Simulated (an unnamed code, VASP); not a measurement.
# One calculation of SrTiO3, two programs

INCAR

```
PREC = Accurate
ENCUT = 520
EDIFF = 1E-6
ISMEAR = 0
SIGMA = 0.05
LREAL = F
LASPH = T
NELM = 60
ALGO = Normal
ISIF = 2
LWAVE = F
LCHARG = F
GGA = PS
NBANDS = 28
```

Contents of KPOINTS:

```
Automatic mesh
0
Gamma
  8 8 8
```

The input POSCAR:

```
SrTiO3
1.0
    3.9282871057     -0.0268231382      0.0128798474
   -0.0268231382      3.8774274637     -0.0014085777
    0.0128798474     -0.0014085777      3.9569445756
Sr Ti O
1 1 3
Direct
    0.0106943737     -0.0154506890      0.0039955706
    0.4640176795      0.4948650363      0.5154441981
   -0.0124155816      0.5302071964      0.5228471447
    0.5097208047     -0.0311609296      0.4786393488
    0.5279827237      0.5215393860     -0.0209262623
```

Input for the unnamed code:

```yaml
crystal:
  lattice:
    - [3.9282871057, -0.0268231382, 0.0128798474]
    - [-0.0268231382, 3.8774274637, -0.0014085777]
    - [0.0128798474, -0.0014085777, 3.9569445756]
  atoms:
    - { symbol: Sr, position: [0.0106943737, -0.015450689, 0.0039955706] }
    - { symbol: Ti, position: [0.4640176795, 0.4948650363, 0.5154441981] }
    - { symbol: O, position: [-0.0124155816, 0.5302071964, 0.5228471447] }
    - { symbol: O, position: [0.5097208047, -0.0311609296, 0.4786393488] }
    - { symbol: O, position: [0.5279827237, 0.521539386, -0.0209262623] }
basis:
  ecutwfc: 420
kpoints:
  mp_grid: { grid: [8, 8, 8] }
hamiltonian:
  xc: pbesol
scf:
  occupations: { method: gaussian, width: 0.05 }
output:
  forces: true
  stress: true
  eigenvalues: true
```

Change from the starting cell: all atoms moved at random (sigma 0.1 Å a component), cell strained at random (sigma 0.01).

Alike in both runs: task single point; functional PBEsol; k mesh 8 × 8 × 8; occupations gaussian, width 0.05 eV; no spin polarisation.

```csv
,VASP,unnamed code
version,VASP 6.6.1,unnamed code
potentials or method,"VASP PAW PBE potentials, release 64 (Sr_sv, Ti_sv, O)","scalar-relativistic, plane waves, PAW"
plane-wave cutoff (eV),520,420
valence electrons in the cell,40,40
```

VASP gave:

```
gap on the k mesh at the Fermi level (eV)                     : 2.13
least direct gap on the mesh (eV)                             : 2.57
pressure (GPa)                                                : -0.3
traceless stress, the component that is largest in VASP (GPa) : 1.81
rms of the force components (eV/Å)                            : 0.932
```

What did the unnamed code give for the same quantities?

gap on the k mesh at the Fermi level (eV): 2.15; least direct gap on the mesh (eV): 2.59; pressure (GPa): -1.1; traceless stress, the component that is largest in VASP (GPa): 1.78; rms of the force components (eV/Å): 0.922.

VASP's potentials were made for PBE, not for PBEsol. Atom by atom the forces differ by 0.030 eV/Å (rms over components). With one functional, cell and mesh, what is left measures potentials, basis and numerics.

How long it took:

- unnamed code: 21 s of wall time on 2 threads of an Arm Neoverse V1, started by `dft run input.yaml --threads 2 --pin off --max-ram 5120MiB --backend cpu --events-out ev --progress --plain --runs-dir out`.

Each time is that of a single run on a shared host, so it is rough. A run may also have computed things that aren't shown. The unnamed code was a development build.
